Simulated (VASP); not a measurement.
Here is a VASP 6.6.1 calculation.

INCAR

```
PREC = Accurate ; ENCUT = 500
EDIFF = 1E-6 ; ISMEAR = 0
SIGMA = 0.05 ; LREAL = False
LASPH = True ; NELM = 200
ALGO = Normal ; ISIF = 2
LWAVE = False ; LCHARG = True
GGA = CA ; LELF = True
LVHAR = True ; NBANDS = 15
GGA_COMPAT = False ; LMAXMIX = 6
```

File KPOINTS:

```
regular mesh
0
Gamma
  10 10 10
```

The input POSCAR:

```
AcP
1.0
    3.7691371160      0.0000000000      0.0000000000
    0.0000000000      3.7691371160      0.0000000000
    0.0000000000      0.0000000000      3.7691371160
Ac P
1 1
Direct
    0.0000000000      0.0000000000      0.0000000000
    0.5000000000      0.5000000000      0.5000000000
```

Potentials or basis: VASP PAW LDA potentials, release 64 (Ac, P).

Launch:

```bash
$ cat potpaw_LDA.64/Ac/POTCAR potpaw_LDA.64/P/POTCAR > POTCAR
$ mpirun -np 1 vasp_std > vasp.out
```

(1) Estimate the pressure.

(2) Predict the band gap on the k mesh.

Answers

(1) -4.3 GPa.

(2) zero (bands 8 and 9 overlap by 0.38 eV).

Caveat: the cell stands under tension; spin-orbit coupling is left out, which moves the levels of the heavy elements.

Run time: the LDA single point behind this (2 atoms in its input) took 47 s on one MPI rank of Intel Xeon 8259CL. The host was shared with other jobs, which can slow a run.
